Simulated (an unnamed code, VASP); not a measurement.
## As in VASP and in the unnamed code

File POSCAR:

```
As
1.0
    3.4319053094      0.0000000000      0.0000000000
   -1.7159526547      2.9721171813      0.0000000000
    0.0000000000      0.0000000000     26.4156438000
As
2
Direct
    0.3333333333      0.6666666667      0.3199093076
    0.6666666667      0.3333333333      0.3731581050
```

File INCAR.step1:

```
SYSTEM = As
PREC = Accurate ; ENCUT = 520
ISMEAR = 0 ; SIGMA = 0.01
LREAL = .FALSE. ; LASPH = .TRUE.
NELM = 60 ; LDIPOL = .TRUE.
IDIPOL = 3 ; DIPOL = 0.5 0.5 0.347
NBANDS = 12 ; GGA = PE
ALGO = Normal ; EDIFF = 1E-4
LWAVE = .TRUE. ; LCHARG = .FALSE.
```

Contents of INCAR.step2:

```
SYSTEM = As
PREC = Accurate ; ENCUT = 520
EDIFF = 1E-6 ; ISMEAR = 0
SIGMA = 0.01 ; LREAL = .FALSE.
LASPH = .TRUE. ; NELM = 60
ALGO = Normal ; ISIF = 2
LWAVE = .FALSE. ; LCHARG = .FALSE.
LDIPOL = .TRUE. ; IDIPOL = 3
DIPOL = 0.5 0.5 0.347 ; METAGGA = R2SCAN
LMIXTAU = .TRUE. ; NBANDS = 12
ISTART = 1
```

File KPOINTS:

```
regular mesh
0
G
  12 12 1
  0 0 0
```

Input for the unnamed code:

```yaml
crystal:
  lattice:
    - [3.4319053094, 0.0, 0.0]
    - [-1.7159526547, 2.9721171813, 0.0]
    - [0.0, 0.0, 26.4156438]
  atoms:
    - { symbol: As, position: [0.3333333333, 0.6666666667, 0.3199093076] }
    - { symbol: As, position: [0.6666666667, 0.3333333333, 0.373158105] }
  periodic: [true, true, false]
kpoints:
  mp_grid: { grid: [12, 12, 1] }
  band_path:
    path:
      - [0.0, 0.0, 0.0]
      - [0.5, 0.0, 0.0]
      - [0.3333333333, 0.3333333333, 0.0]
      - [0.0, 0.325521, 0.0]
    npoints: 1
hamiltonian:
  xc: r2scan
scf:
  occupations: { method: fixed }
  n_extra_bands: 4
output:
  forces: true
  stress: true
  eigenvalues: true
```

Change from the starting cell: hydrostatic strain -4.0%.

Alike in both runs: task single point; functional r2SCAN; k mesh 12 × 12 × 1; no spin polarisation.

|  | VASP | unnamed code |
| --- | --- | --- |
| version | VASP 6.6.1 | unnamed code |
| potentials or method | VASP PAW PBE potentials, release 64 (As) | plane waves, PAW |
| plane-wave cutoff (eV) | 520 | 500 |
| occupations | gaussian, width 0.01 eV | fixed |
| valence electrons in the cell | 10 | 30 |

|  | VASP | unnamed code | unnamed code less VASP |
| --- | --- | --- | --- |
| gap on the k mesh at the Fermi level (eV) | 1.52 | 1.51 | -0.012 |
| rms of the force components (eV/Å) | 0.042 | 0.000 | -0.0423 |

VASP's potentials were made for PBE, not for r2SCAN. Atom by atom the forces differ by 0.042 eV/Å (rms over components). VASP's potentials hold 10 valence electrons a cell and the unnamed code's 30, so a difference there can come from the potentials and not from the codes.

Cost of the runs:

- unnamed code: 6.5 s of wall time on 2 threads of an AMD EPYC 7R13 (Zen 3), started by `dft run input.yaml --threads 2 --pin off --max-ram 20275MiB --backend cpu --events-out ev --progress --plain --runs-dir out`.

Each time is that of a single run on a shared host, so it is rough. A time includes anything else that the run computed. The unnamed code was a development build. These times show the scale of the cost.
